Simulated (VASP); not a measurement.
# B (Im-3m) in VASP: a series of runs, part 2 of 3

VASP 6.6.1. Earlier steps stand in the parts before.

## 4. Electric field gradients, PBE

The input, INCAR:

```
SYSTEM = B
PREC = Accurate
ENCUT = 520
EDIFF = 1E-8
ISMEAR = -1
SIGMA = 0.08
LREAL = .False.
LASPH = .True.
NELM = 100
ALGO = Normal
ISIF = 2
LWAVE = .False.
LCHARG = .False.
GGA = PE
LEFG = .True.
NBANDS = 8
```

The input, KPOINTS:

```
regular mesh
0
Gamma
  18 18 18
  0 0 0
```

The input, POSCAR:

```
B
1.0
   -1.1538004910      1.1538004910      1.1538004910
    1.1538004910     -1.1538004910      1.1538004910
    1.1538004910      1.1538004910     -1.1538004910
B
1
Direct
    0.0000000000      0.0000000000      0.0000000000
```

Potentials or basis: VASP PAW PBE potentials, release 64 (B).

Command:

```console
$ cat potpaw_PBE.64/B/POTCAR > POTCAR
$ mpirun -np 1 vasp_std > vasp.out
```

OUTCAR:

```text
SYSTEM = B
   PREC = Accurate
   ENCUT = 520
   EDIFF = 1E-8
   ISMEAR = -1
   LREAL = .False.
   LASPH = .True.
   NELM = 100
   ISIF = 2
   GGA = PE

 ion  position               nearest neighbor table
   1  0.000  0.000  0.000-

  LATTYP: Found a body centered cubic cell.
 ALAT       =     2.3076009820

  Lattice vectors:

 A1 = (  -1.1538004910,   1.1538004910,   1.1538004910)
 A2 = (   1.1538004910,  -1.1538004910,   1.1538004910)
 A3 = (   1.1538004910,   1.1538004910,  -1.1538004910)

Analysis of symmetry for initial positions (statically):
=====================================================================
 Subroutine PRICEL returns:
 Original cell was already a primitive cell.

 Routine SETGRP: Setting up the symmetry group for a
 body centered cubic supercell.

 Subroutine GETGRP returns: Found 48 space group operations
 (whereof 48 operations were pure point group operations)
 out of a pool of 48 trial point group operations.

The static configuration has the point symmetry O_h .

Analysis of symmetry for dynamics (positions and initial velocities):
=====================================================================
 Subroutine PRICEL returns:
 Original cell was already a primitive cell.

 Routine SETGRP: Setting up the symmetry group for a
 body centered cubic supercell.

 Subroutine GETGRP returns: Found 48 space group operations
 (whereof 48 operations were pure point group operations)
 out of a pool of 48 trial point group operations.

The dynamic configuration has the point symmetry O_h .

 Subroutine INISYM returns: Found 48 space group operations
[... 145 lines left out ...]
 cond. band min:      10.0571798205   @ k =  -0.3889   0.3889   0.1667
 fundamental gap:      0.0640618632
 Fermi energy:        10.0079406060

 k-point     1 :       0.0000    0.0000    0.0000
  band No.  band energies     occupation
      1      -8.6452      2.00000
      2      25.5243      0.00000
      3      25.5243      0.00000
      4      25.5243      0.00000
      5      43.7849      0.00000
      6      43.7849      0.00000
      7      43.7849      0.00000
      8      47.6176      0.00000
[... 243 lines left out ...]
 k-point    24 :       0.3889    0.1111    0.0000
  band No.  band energies     occupation
      1       0.2807      2.00000
      2       6.9509      2.00000
      3      17.1453      0.00000
      4      21.1726      0.00000
      5      34.8268      0.00000
      6      36.7735      0.00000
      7      48.2567      0.00000
      8      50.3461      0.00000

 [... further k-points ...]
[... 5 lines left out ...]
  --------------------------------------------------------------------------------------
  -------------------------------------------------------------------------------------
  Total       -0.0043088     -0.0043088     -0.0043088     -0.0000000      0.0000000     -0.0000000
  in kB       -1.1236041     -1.1236041     -1.1236041     -0.0000000      0.0000000     -0.0000000
  external PRESSURE =      -1.1236041 kB  Pullay stress =       0.0000000 kB

 VOLUME and BASIS-vectors are now :
 -----------------------------------------------------------------------------
  energy-cutoff  :      520.00
  volume of cell :        6.14
      direct lattice vectors                 reciprocal lattice vectors
    -1.153800491  1.153800491  1.153800491     0.000000000  0.433350483  0.433350483
     1.153800491 -1.153800491  1.153800491     0.433350483  0.000000000  0.433350483
     1.153800491  1.153800491 -1.153800491     0.433350483  0.433350483  0.000000000

 POSITION                                       TOTAL-FORCE (eV/Angst)
 -----------------------------------------------------------------------------------
      0.00000      0.00000      0.00000         0.000000      0.000000      0.000000
 -----------------------------------------------------------------------------------
    total drift:                               -0.000000      0.000000      0.000000

  FREE ENERGIE OF THE ION-ELECTRON SYSTEM (eV)
  ---------------------------------------------------
  free  energy   TOTEN  =        -4.9941705156 eV

  energy  without entropy=       -4.9893387523  energy(sigma->0) =       -4.99175463

 Electric field gradients (V/A^2)
---------------------------------------------------------------------
 ion       V_xx      V_yy      V_zz      V_xy      V_xz      V_yz
---------------------------------------------------------------------
   1      -0.000     0.000    -0.000     0.000     0.000     0.000
---------------------------------------------------------------------

 Electric field gradients after diagonalization (V/A^2)
 (convention: |V_zz| > |V_xx| > |V_yy|)
----------------------------------------------------------------------
 ion       V_xx      V_yy      V_zz     asymmetry (V_yy - V_xx)/ V_zz
----------------------------------------------------------------------
   1      -0.000    -0.000     0.000       0.000
----------------------------------------------------------------------

           NMR quadrupolar parameters

 Cq : quadrupolar parameter    Cq=e*Q*V_zz/h
 eta: asymmetry parameters     (V_yy - V_xx)/ V_zz
 Q  : nuclear electric quadrupole moment in mb (millibarn)
----------------------------------------------------------------------
 ion       Cq(MHz)       eta       Q (mb)
----------------------------------------------------------------------
   1       0.000       0.000       1.000
----------------------------------------------------------------------
```

OSZICAR:

```text
N       E                     dE             d eps       ncg     rms          rms(c)
DAV:   1    -0.302076361826E+01   -0.30208E+01   -0.15407E+03  3392   0.298E+02
DAV:   2    -0.499886865252E+01   -0.19781E+01   -0.18874E+01  4128   0.337E+01
DAV:   3    -0.500106100367E+01   -0.21924E-02   -0.21923E-02  3416   0.120E+00
DAV:   4    -0.500106108532E+01   -0.81648E-07   -0.81757E-07  4584   0.702E-03
DAV:   5    -0.500106108393E+01    0.13843E-08   -0.34255E-11  3368   0.269E-05    0.150E+00
DAV:   6    -0.499663229016E+01    0.44288E-02   -0.11864E-04  3672   0.930E-02    0.900E-01
DAV:   7    -0.499416914067E+01    0.24631E-02   -0.35364E-04  3368   0.170E-01    0.286E-02
DAV:   8    -0.499417069314E+01   -0.15525E-05   -0.19337E-07  4000   0.391E-03    0.619E-03
DAV:   9    -0.499417050856E+01    0.18458E-06   -0.10488E-07  3704   0.306E-03    0.263E-04
DAV:  10    -0.499417051561E+01   -0.70544E-08   -0.17106E-10  2344   0.111E-04
   1 F= -.49941705E+01 E0= -.49917546E+01  d E =-.483176E-02
```

stdout:

```text
POSCAR found type information on POSCAR B
 POSCAR found :  1 types and       1 ions
 scaLAPACK will be used
 LDA part: xc-table for (Slater+PW92), standard interpolation
 POSCAR, INCAR and KPOINTS ok, starting setup
 FFT: planning ... GRIDC
 FFT: planning ... GRID_SOFT
 FFT: planning ... GRID
 WAVECAR not read
 entering main loop
ion   1
```

Run time: 7 s. Hardware: 1 thread of Intel Xeon 6975P-C, shared host; peak memory 0.11 GiB.

Results:

- Free energy: -4.9942 eV
- Pressure: -0.1 GPa

Caveat: without QUAD_EFG the Cq values of the log hold for a quadrupole moment of 1 mb, not for the nuclei.

## 5. Electric field gradients, PBE (volume scaled by 0.96)

The input, INCAR:

```
  PREC = Accurate
  ENCUT = 520
  EDIFF = 1E-8
  ISMEAR = -1
  SIGMA = 0.08
  LREAL = F
  LASPH = T
  NELM = 100
  ALGO = Normal
  ISIF = 2
  LWAVE = F
  LCHARG = F
  GGA = PE
  LEFG = T
  NBANDS = 8
```

The input, KPOINTS:

```
regular mesh
0
Gamma
  18 18 18
```

The input, POSCAR:

```
B
1.0
   -1.1382066809      1.1382066809      1.1382066809
    1.1382066809     -1.1382066809      1.1382066809
    1.1382066809      1.1382066809     -1.1382066809
B
1
Direct
    0.0000000000      0.0000000000      0.0000000000
```

Potentials or basis: VASP PAW PBE potentials, release 64 (B).

Command:

```console
$ cat potpaw_PBE.64/B/POTCAR > POTCAR
$ mpirun -np 1 vasp_std > vasp.out
```

OUTCAR:

```text
PREC = Accurate
   ENCUT = 520
   EDIFF = 1E-8
   ISMEAR = -1
   LREAL = F
   LASPH = T
   NELM = 100
   ISIF = 2
   GGA = PE

 ion  position               nearest neighbor table
   1  0.000  0.000  0.000-

  LATTYP: Found a body centered cubic cell.
 ALAT       =     2.2764133618

  Lattice vectors:

 A1 = (  -1.1382066809,   1.1382066809,   1.1382066809)
 A2 = (   1.1382066809,  -1.1382066809,   1.1382066809)
 A3 = (   1.1382066809,   1.1382066809,  -1.1382066809)

Analysis of symmetry for initial positions (statically):
=====================================================================
 Subroutine PRICEL returns:
 Original cell was already a primitive cell.

 Routine SETGRP: Setting up the symmetry group for a
 body centered cubic supercell.
[... 444 lines left out ...]
  in kB      102.3301679    102.3301679    102.3301679      0.0000000      0.0000000      0.0000000
  external PRESSURE =     102.3301679 kB  Pullay stress =       0.0000000 kB

 VOLUME and BASIS-vectors are now :
 -----------------------------------------------------------------------------
  energy-cutoff  :      520.00
  volume of cell :        5.90
      direct lattice vectors                 reciprocal lattice vectors
    -1.138206681  1.138206681  1.138206681     0.000000000  0.439287529  0.439287529
     1.138206681 -1.138206681  1.138206681     0.439287529  0.000000000  0.439287529
     1.138206681  1.138206681 -1.138206681     0.439287529  0.439287529  0.000000000

 POSITION                                       TOTAL-FORCE (eV/Angst)
 -----------------------------------------------------------------------------------
      0.00000      0.00000      0.00000         0.000000      0.000000      0.000000
 -----------------------------------------------------------------------------------
    total drift:                               -0.000000     -0.000000      0.000000

  FREE ENERGIE OF THE ION-ELECTRON SYSTEM (eV)
  ---------------------------------------------------
  free  energy   TOTEN  =        -4.9864554850 eV

  energy  without entropy=       -4.9820145762  energy(sigma->0) =       -4.98423503

 Electric field gradients (V/A^2)
---------------------------------------------------------------------
 ion       V_xx      V_yy      V_zz      V_xy      V_xz      V_yz
---------------------------------------------------------------------
   1       0.000    -0.000     0.000     0.000     0.000     0.000
---------------------------------------------------------------------

 Electric field gradients after diagonalization (V/A^2)
 (convention: |V_zz| > |V_xx| > |V_yy|)
----------------------------------------------------------------------
 ion       V_xx      V_yy      V_zz     asymmetry (V_yy - V_xx)/ V_zz
----------------------------------------------------------------------
   1      -0.000    -0.000     0.000       0.000
----------------------------------------------------------------------

           NMR quadrupolar parameters

 Cq : quadrupolar parameter    Cq=e*Q*V_zz/h
 eta: asymmetry parameters     (V_yy - V_xx)/ V_zz
 Q  : nuclear electric quadrupole moment in mb (millibarn)
----------------------------------------------------------------------
 ion       Cq(MHz)       eta       Q (mb)
----------------------------------------------------------------------
   1       0.000       0.000       1.000
----------------------------------------------------------------------
```

OSZICAR:

```text
N       E                     dE             d eps       ncg     rms          rms(c)
DAV:   1    -0.305767543854E+01   -0.30577E+01   -0.16767E+03  3480   0.299E+02
DAV:   2    -0.499268114856E+01   -0.19350E+01   -0.18598E+01  4088   0.334E+01
DAV:   3    -0.499469749542E+01   -0.20163E-02   -0.20162E-02  3416   0.117E+00
DAV:   4    -0.499469755476E+01   -0.59342E-07   -0.60028E-07  4384   0.616E-03
DAV:   5    -0.499469755598E+01   -0.12189E-08   -0.34809E-11  3488   0.298E-05    0.159E+00
DAV:   6    -0.498936075338E+01    0.53368E-02   -0.12397E-04  3536   0.877E-02    0.956E-01
DAV:   7    -0.498645457613E+01    0.29062E-02   -0.31746E-04  3336   0.154E-01    0.272E-02
DAV:   8    -0.498645560894E+01   -0.10328E-05   -0.31577E-07  3744   0.532E-03    0.646E-03
DAV:   9    -0.498645549360E+01    0.11534E-06   -0.11558E-07  3800   0.318E-03    0.273E-04
DAV:  10    -0.498645548498E+01    0.86205E-08   -0.54780E-10  2168   0.181E-04
   1 F= -.49864555E+01 E0= -.49842350E+01  d E =-.444091E-02
```

Wall time 7.5 s (1 thread of Intel Xeon 6975P-C, shared host); peak memory 0.11 GiB.

Results:

| Property | Result |
| --- | --- |
| Free energy | -4.9865 eV |
| Pressure | 10.2 GPa |

Caveat: without QUAD_EFG the Cq values of the log hold for a quadrupole moment of 1 mb, not for the nuclei.

(Part 2 of 3 ends here.)
